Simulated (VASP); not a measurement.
Input of a VASP 6.6.1 run:

INCAR

```
ALGO = Normal ; EDIFF = 1E-6
ENCUT = 500 ; GGA = PE
GGA_COMPAT = False ; ISIF = 2
ISMEAR = 0 ; LASPH = True
LCHARG = False ; LREAL = False
LWAVE = False ; NBANDS = 28
NELM = 120 ; PREC = Accurate
SIGMA = 0.2
```

The input KPOINTS:

```
k-points
0
Gamma
  5 5 2
```

The input POSCAR:

```
Si6Ge
1.0
    4.3941570027     -0.0000000032      0.0000000000
   -2.1970784986      3.8054515941      0.0000000000
    0.0000000000      0.0000000000      7.3729225633
Si Ge
6 1
Direct
    0.3278841798      0.0000000000      0.6828233255
    0.0000000000      0.3278841798      0.6828233255
    0.6721158202      0.6721158202      0.6828233255
    0.3278841798      0.0000000000      0.3171766745
    0.0000000000      0.3278841798      0.3171766745
    0.6721158202      0.6721158202      0.3171766745
    0.0000000000      0.0000000000      0.0000000000
```

Potentials or basis: VASP PAW PBE potentials, release 64 (Si, Ge_d).

Command:

```sh
$ cat potpaw_PBE.64/Si/POTCAR potpaw_PBE.64/Ge_d/POTCAR > POTCAR
$ mpirun -np 1 vasp_std > vasp.out
```

Estimate the pressure.

0.0 GPa.

What does it give for the band gap on the k mesh?

Zero (bands 19 and 20 overlap by 2.82 eV).

Estimate the largest force.

0.012 eV/Å.

Forces on the atoms (eV/Å):
```
Si   0.000  0.000  0.012
Si   0.000  0.000  0.012
Si   0.000  0.000  0.012
Si   0.000  0.000 -0.012
Si   0.000  0.000 -0.012
Si   0.000  0.000 -0.012
Ge   0.000  0.000  0.000
```

Caveat: the k points lie up to 0.43 Å⁻¹ apart, too coarse for converged energies and pressures of a metal.

The PBE single point behind this (7 atoms in its input) needed 32 s of wall time on one MPI rank of Intel Xeon 8481C. The host was shared with other jobs.
